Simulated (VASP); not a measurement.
# Ba (Cmmm) in VASP: single point with LDA

Aim: the single point of Ba with LDA.

All numbers are computed with VASP 6.6.1; they aren't measurements. Logs are shortened: lines on timing, memory, paths and dates and some standing lists are left out, and cuts for length are marked.

## (1) The cell of the first run

The structure is orthorhombic, space group Cmmm (No. 65). Conventional cell: a = 3.910 Å, b = 7.300 Å, c = 5.700 Å, α = 90.00°, β = 90.00°, γ = 90.00°. Within 5.1 Å of Ba (site symmetry mmm) lie 6 Ba at 3.91 to 4.14 Å.

## (2) Single point, LDA

Input file INCAR:

```
SYSTEM = Ba
PREC = Accurate ; ENCUT = 500
EDIFF = 1E-6 ; ISMEAR = 0
SIGMA = 0.1 ; LREAL = .FALSE.
LASPH = .TRUE. ; NELM = 120
ALGO = Normal ; ISIF = 2
LWAVE = .FALSE. ; LCHARG = .FALSE.
NBANDS = 11 ; GGA_COMPAT = .FALSE.
```

Input file KPOINTS:

```
regular mesh
0
G
  6 6 4
  0 0 0
```

Input file POSCAR:

```
Ba
1.0
    1.9550000000     -3.6500000000      0.0000000000
    1.9550000000      3.6500000000      0.0000000000
    0.0000000000      0.0000000000      5.7000000000
Ba
1
Direct
    0.0000000000      0.0000000000      0.0000000000
```

Potentials or basis: VASP PAW LDA potentials, release 64 (Ba_sv).

Command:

```console
$ cat potpaw_LDA.64/Ba_sv/POTCAR > POTCAR
$ mpirun -np 1 vasp_std > vasp.out
```

OUTCAR:

```text
SYSTEM = Ba
   PREC = Accurate
   ENCUT = 500
   EDIFF = 1E-6
   ISMEAR = 0
   LREAL = .FALSE.
   LASPH = .TRUE.
   NELM = 120
   ISIF = 2

 ion  position               nearest neighbor table
   1  0.000  0.000  0.000-

  LATTYP: Found a base centered orthorhombic cell.
 ALAT       =     3.9100000000
 B/A-ratio  =     1.8670076726
 C/A-ratio  =     1.4578005115

  Lattice vectors:

 A1 = (   1.9550000000,  -3.6500000000,   0.0000000000)
 A2 = (   1.9550000000,   3.6500000000,   0.0000000000)
 A3 = (   0.0000000000,   0.0000000000,   5.7000000000)

Analysis of symmetry for initial positions (statically):
=====================================================================
 Subroutine PRICEL returns:
 Original cell was already a primitive cell.

 Routine SETGRP: Setting up the symmetry group for a
 base centered orthorhombic supercell.

 Subroutine GETGRP returns: Found  8 space group operations
 (whereof  8 operations were pure point group operations)
 out of a pool of  8 trial point group operations.

The static configuration has the point symmetry D_2h.

Analysis of symmetry for dynamics (positions and initial velocities):
=====================================================================
 Subroutine PRICEL returns:
 Original cell was already a primitive cell.

 Routine SETGRP: Setting up the symmetry group for a
 base centered orthorhombic supercell.

 Subroutine GETGRP returns: Found  8 space group operations
 (whereof  8 operations were pure point group operations)
 out of a pool of  8 trial point group operations.

The dynamic configuration has the point symmetry D_2h.

 Subroutine INISYM returns: Found  8 space group operations
 (whereof  8 operations are pure point group operations),
 and found     1 'primitive' translations

----------------------------------------------------------------------------------------

                                     Primitive cell

  volume of cell :      81.3476

  direct lattice vectors                    reciprocal lattice vectors
     1.955000000 -3.650000000  0.000000000     0.255754476 -0.136986301  0.000000000
     1.955000000  3.650000000  0.000000000     0.255754476  0.136986301  0.000000000
     0.000000000  0.000000000  5.700000000     0.000000000  0.000000000  0.175438596

  length of vectors
     4.140594764  4.140594764  5.700000000     0.290130313  0.290130313  0.175438596

[... 83 lines left out ...]
   NFREE  =      0    steps in history (QN), initial steepest desc. (CG)
   ISIF   =      2    stress and relaxation
   ISYM   =      2    0-nonsym 1-usesym 2-fastsym
   POTIM  = 0.5000    time-step for ionic-motion
   TEBEG  =    0.0;   TEEND  =   0.0 temperature during run
   PSTRESS=    0.0 pullay stress
   NELECT =      10.0000    total number of electrons
   NUPDOWN=      -1.0000    fix difference up-down
   EMIN   =  10.00;   EMAX   =-10.00  energy-range for DOS
   EFERMI =   0.00;   METHOD = LEGACY
   ISMEAR =     0;   SIGMA  =   0.10  broadening in eV -4-tet -1-fermi 0-gaus
   EFERMI_NEDOS =   21; number of points for ismear=-14 and -15
   IALGO  =     38    algorithm
   IMIX   =      4    mixing-type and parameters
     AMIX     =   0.40;   BMIX     =  1.00
     AMIX_MAG =   1.60;   BMIX_MAG =  1.00
  volume/ion in A,a.u.               =      81.35       548.96
  Fermi-wavevector in a.u.,A,eV,Ry     =   0.814004  1.538245  9.015260  0.662603
  Thomas-Fermi vector in A             =   1.923832
   LORBIT       =      0    0 simple, 1 ext, 2 COOP (PROOUT), +10 PAW based schemes
   GGA     = CA    functional components
   LHFCALC =     F    Hartree Fock is set to
   AEXX    =    0.0000 exact exchange contribution
   IVDW    =     0    specifies the selected vdW correction
   LEPSILON=     F    determine dielectric tensor
   LRPA    =     F    only Hartree local field effects (RPA)
 non-spin polarized calculation
 Gauss-broadening in eV      SIGMA  =   0.10
  energy-cutoff  :      500.00
  volume of cell :       81.35
 maximum number of plane-waves:      2083
   NGX = 15   NGY = 15   NGZ = 21

 number of electron      10.0000000 magnetization

 Free energy of the ion-electron system (eV)
  ---------------------------------------------------
  ext. energy  EPLUGINS =         0.00000000
  ---------------------------------------------------
  free energy    TOTEN  =        -1.58653532 eV

  energy without entropy =       -1.56533415  energy(sigma->0) =       -1.57593474

 E-fermi :   0.5185     XC(G=0):  -6.6173

 val. band max:        0.5121350350   @ k =   0.3333   0.1667   0.5000
 cond. band min:       0.5268056781   @ k =   0.5000   0.3333   0.2500
 fundamental gap:      0.0146706431
 Fermi energy:         0.5184613109

 k-point     1 :       0.0000    0.0000    0.0000
  band No.  band energies     occupation
      1     -28.5210      2.00000
      2     -13.7986      2.00000
      3     -13.2971      2.00000
      4     -13.2238      2.00000
      5      -1.8135      2.00000
      6       0.4951      1.25877
      7       1.9932      0.00000
      8       2.9730      0.00000
      9       3.6548      0.00000
     10       4.4811      0.00000
     11       4.7878      0.00000
[... 309 lines left out ...]
 k-point    24 :       0.5000    0.3333    0.2500
  band No.  band energies     occupation
      1     -28.4438      2.00000
      2     -13.9205      2.00000
      3     -13.6916      2.00000
      4     -13.5407      2.00000
      5       0.5268      0.90606
      6       0.8581      0.00000
      7       1.8937      0.00000
      8       2.2878      0.00000
      9       2.9609      0.00000
     10       5.4700      0.00000
     11       5.8853      0.00000

 [... further k-points ...]

------------------------ aborting loop because EDIFF is reached ----------------------------------------

  FORCE on cell =-STRESS in cart. coord.  units (eV):
  Direction    XX          YY          ZZ          XY          YZ          ZX
  --------------------------------------------------------------------------------------
  -------------------------------------------------------------------------------------
  Total        0.8372955      0.2382909     -1.1799773      0.0000000      0.0000000      0.0000000
  in kB       16.4909185      4.6932484    -23.2401951      0.0000000      0.0000000      0.0000000
  external PRESSURE =      -0.6853428 kB  Pullay stress =       0.0000000 kB

 VOLUME and BASIS-vectors are now :
 -----------------------------------------------------------------------------
  energy-cutoff  :      500.00
  volume of cell :       81.35
      direct lattice vectors                 reciprocal lattice vectors
     1.955000000 -3.650000000  0.000000000     0.255754476 -0.136986301  0.000000000
     1.955000000  3.650000000  0.000000000     0.255754476  0.136986301  0.000000000
     0.000000000  0.000000000  5.700000000     0.000000000  0.000000000  0.175438596

 POSITION                                       TOTAL-FORCE (eV/Angst)
 -----------------------------------------------------------------------------------
      0.00000      0.00000      0.00000         0.000000      0.000000      0.000000
 -----------------------------------------------------------------------------------
    total drift:                                0.000000      0.000000     -0.000000

  FREE ENERGIE OF THE ION-ELECTRON SYSTEM (eV)
  ---------------------------------------------------
  free  energy   TOTEN  =        -1.5865353189 eV

  energy  without entropy=       -1.5653341516  energy(sigma->0) =       -1.57593474
```

OSZICAR:

```text
N       E                     dE             d eps       ncg     rms          rms(c)
DAV:   1     0.577711054384E+02    0.57771E+02   -0.37645E+03   858   0.693E+02
DAV:   2     0.176262645737E+01   -0.56008E+02   -0.54732E+02  1006   0.132E+02
DAV:   3    -0.169367898658E+01   -0.34563E+01   -0.33965E+01  1108   0.349E+01
DAV:   4    -0.187253211596E+01   -0.17885E+00   -0.17861E+00  1157   0.683E+00
DAV:   5    -0.187728332602E+01   -0.47512E-02   -0.47508E-02  1140   0.993E-01    0.246E+00
DAV:   6    -0.162034820802E+01    0.25694E+00   -0.39709E-01   921   0.166E+00    0.118E+00
DAV:   7    -0.159313318200E+01    0.27215E-01   -0.33403E-01   982   0.124E+00    0.386E-01
DAV:   8    -0.158608988025E+01    0.70433E-02   -0.32183E-02   930   0.445E-01    0.271E-01
DAV:   9    -0.158659386824E+01   -0.50399E-03   -0.23360E-03   988   0.293E-01    0.442E-02
DAV:  10    -0.158649841475E+01    0.95453E-04   -0.65183E-04   960   0.867E-02    0.179E-02
DAV:  11    -0.158653577472E+01   -0.37360E-04   -0.70157E-05   957   0.312E-02    0.937E-03
DAV:  12    -0.158653531888E+01    0.45584E-06   -0.28906E-06  1073   0.922E-03
   1 F= -.15865353E+01 E0= -.15759347E+01  d E =-.212012E-01
```

It took 27 s on 1 thread of Intel Xeon 8481C, shared host; peak memory 0.17 GiB.

Results:

* Free energy: -1.5865 eV
* Pressure: -0.1 GPa
* Band gap on the k mesh: zero (bands 5 and 6 overlap by 0.93 eV)

Caveat: spin-orbit coupling is left out, which moves the levels of the heavy elements.
